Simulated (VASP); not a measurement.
## Ho2O: relaxation of cell and atoms with PBE

Crystal: Ho2O.

```
CELL_PARAMETERS angstrom
4.15195 0.00000 0.00000
-2.07598 3.59570 0.00000
0.00000 0.00000 8.04143
ATOMIC_POSITIONS crystal
Ho 0.66667 0.33333 0.25000
Ho 0.33333 0.66667 0.75000
Ho 0.00000 0.00000 0.00000
Ho 0.00000 0.00000 0.50000
O 0.00000 0.00000 0.25000
O 0.00000 0.00000 0.75000
```

The cell was generated, and may not be a known phase.

```yaml
Program: VASP 6.6.1
Task: relaxation of cell and atoms
Functional: PBE
Potentials_or_basis: VASP PAW PBE potentials, release 64 (Ho_3, O), 4f in core
Cutoff: 600 eV
k_mesh: 5 × 5 × 2
Occupations: gaussian, width 0.2 eV
Spin: no spin polarisation
Dipole_correction: no
Further_INCAR_settings: ALGO = Normal; EDIFF = 1e-07; IBRION = 2; EDIFFG = -0.08; NSW = 36; ISIF = 3
```

```
Relaxed volume                        : 22.05 Å³/atom
Relaxed cell                          : a = 3.776 Å, b = 3.776 Å, c = 10.717 Å, α = 90.00°, β = 90.00°, γ = 120.00°
Space group after relaxing (to 0.1 Å) : P6_3/mmc (No. 194)
Energy gained by relaxing             : 519.8 meV/atom
Ionic steps                           : 10
Pressure after relaxing               : 0.2 GPa
Band gap on the k mesh                : zero (bands 24 and 25 overlap by 1.49 eV)
```

Stress tensor (GPa, compression positive):
```
 0.57  0.00  0.00
 0.00  0.57  0.00
 0.00  0.00 -0.49
```

Step by step:
| step | energy change (eV) | largest force (eV/Å) | pressure (GPa) | volume (Å³) |
| --- | --- | --- | --- | --- |
| 1 | 0.0000 | 0.0000 | 19.58 | 120.05 |
| 2 | -1.3038 | 0.0000 | -12.02 | 164.27 |
| 3 | -2.1504 | 0.0000 | -4.19 | 141.19 |
| 4 | -2.5699 | 0.0000 | -0.68 | 132.19 |
| 5 | -2.7541 | 0.0000 | 5.73 | 122.40 |
| 6 | -2.8986 | 0.0000 | 6.22 | 122.27 |
| 7 | -2.9031 | 0.0000 | 7.52 | 121.98 |
| 8 | -3.0983 | 0.0000 | 2.29 | 128.98 |
| 9 | -3.1189 | 0.0000 | 0.05 | 132.61 |
| 10 | -3.1190 | 0.0000 | 0.22 | 132.32 |

Final structure:
```
Ho O
1.0
     3.77590    0.00000    0.00000
    -1.88795    3.27002    0.00000
     0.00000    0.00000   10.71657
Ho O
4 2
Direct
  0.66667 0.33333 0.25000
  0.33333 0.66667 0.75000
  0.00000 0.00000 0.00000
  0.00000 0.00000 0.50000
  0.00000 0.00000 0.25000
  0.00000 0.00000 0.75000
```

Levels at points of the mesh, in eV from the Fermi level:
```tsv
k point	band 22	band 23	band 24	band 25	band 26	band 27
(0.00, 0.00, 0.00)	-2.82	-0.68	1.20	1.20	1.44	1.93
(0.00, 0.00, 0.50)	-3.55	0.43	0.43	1.51	1.51	1.51
```

Run time: 8.9 min on 1 thread of Intel(R) Xeon(R) Platinum 8259CL CPU @ 2.50GHz (Skylake/Cascade Lake), with other jobs on the host, peak memory 0.3 GiB.

Caveat: the k points lie up to 0.38 Å⁻¹ apart in the final cell, too coarse for converged energies and pressures of a metal; a cell axis changed by over 15 % at a fixed basis, so the end point is rough; spin-orbit coupling is left out, which moves the levels of the heavy elements; the 4f electrons are frozen in the core, so they carry no moment and show no levels; the run has no spin polarisation. With open d or f shells a metallic result of PBE can be an artefact of self-interaction; +U or a hybrid may open a gap.
